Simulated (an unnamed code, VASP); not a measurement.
## One calculation of As3Ru, two programs

The input INCAR:

```
PREC     = Accurate       # precision mode
ENCUT    = 600            # plane-wave cutoff, eV
EDIFF    = 1E-6           # SCF threshold, eV
ISMEAR   = 0              # smearing method
SIGMA    = 0.1            # smearing width, eV
LREAL    = F              # projectors in reciprocal space
LASPH    = T              # aspherical terms in the spheres
NELM     = 80             # most SCF steps
ALGO     = Normal         # electronic algorithm
ISIF     = 3              # what is computed and relaxed
LWAVE    = F              # write WAVECAR
LCHARG   = F              # write CHGCAR
GGA      = PE             # functional
IBRION   = 2              # ionic algorithm
NSW      = 90             # ionic steps
EDIFFG   = -0.04          # ionic threshold
```

KPOINTS

```
Automatic mesh
0
Gamma
  4 4 4
```

Contents of POSCAR:

```
As3Ru
1.0
    3.2760520167     -4.8967822414      0.0000000000
    3.2760520167      4.8967822414      0.0000000000
    0.0000000000      0.0000000000      4.4231083823
As Ru
6 2
Direct
    0.1751000000      0.8249000000      0.2500000000
    0.8249000000      0.1751000000      0.7500000000
    0.1179000000      0.3079000000      0.2500000000
    0.8821000000      0.6921000000      0.7500000000
    0.3079000000      0.1179000000      0.7500000000
    0.6921000000      0.8821000000      0.2500000000
    0.6321000000      0.3679000000      0.2500000000
    0.3679000000      0.6321000000      0.7500000000
```

Input for the unnamed code:

```yaml
crystal:
  lattice:
    - [3.2760520167, -4.8967822414, 0.0]
    - [3.2760520167, 4.8967822414, 0.0]
    - [0.0, 0.0, 4.4231083823]
  atoms:
    - { symbol: As, position: [0.1751, 0.8249, 0.25] }
    - { symbol: As, position: [0.8249, 0.1751, 0.75] }
    - { symbol: As, position: [0.1179, 0.3079, 0.25] }
    - { symbol: As, position: [0.8821, 0.6921, 0.75] }
    - { symbol: As, position: [0.3079, 0.1179, 0.75] }
    - { symbol: As, position: [0.6921, 0.8821, 0.25] }
    - { symbol: Ru, position: [0.6321, 0.3679, 0.25] }
    - { symbol: Ru, position: [0.3679, 0.6321, 0.75] }
basis:
  ecutwfc: 420
kpoints:
  mp_grid: { grid: [4, 4, 4] }
hamiltonian:
  xc: pbe
scf:
  occupations: { method: gaussian, width: 0.1 }
  lower_state_search: "off"
output:
  forces: true
  stress: true
  eigenvalues: true
relax:
  adjacent_minimum: "off"
  f_tol: 0.04
  max_steps: 70
  cell: { stress_tol: 0.4 }
```

Alike in both runs: task relaxation of cell and atoms; functional PBE; k mesh 4 × 4 × 4; occupations gaussian, width 0.1 eV; no spin polarisation.

|  | VASP | unnamed code |
| --- | --- | --- |
| version | VASP 6.6.1 | unnamed code |
| potentials or method | VASP PAW PBE potentials, release 64 (As, Ru_pv), cutoff 600 eV | scalar-relativistic, plane waves, PAW |
| valence electrons in the cell | 58 | 122 |

VASP gave:

```
gap on the k mesh at the Fermi level, each at its own relaxed structure (eV) : none
relaxed volume (Å³/atom)                                                     : 22.82
relaxed length of the cell vector where the two differ most in proportion (Å)              : 6.830
```

Estimate the unnamed code's values.

gap on the k mesh at the Fermi level, each at its own relaxed structure (eV): none; relaxed volume (Å³/atom): 23.35; relaxed length of the cell vector where the two differ most in proportion (Å): 7.023.

A gap of «none» marks a metal or a gap that the smearing closes. VASP's potentials hold 58 valence electrons a cell and the unnamed code's 122, so a difference there can come from the potentials and not from the codes.

Noted on VASP's run: the volume moved by over 15 %.
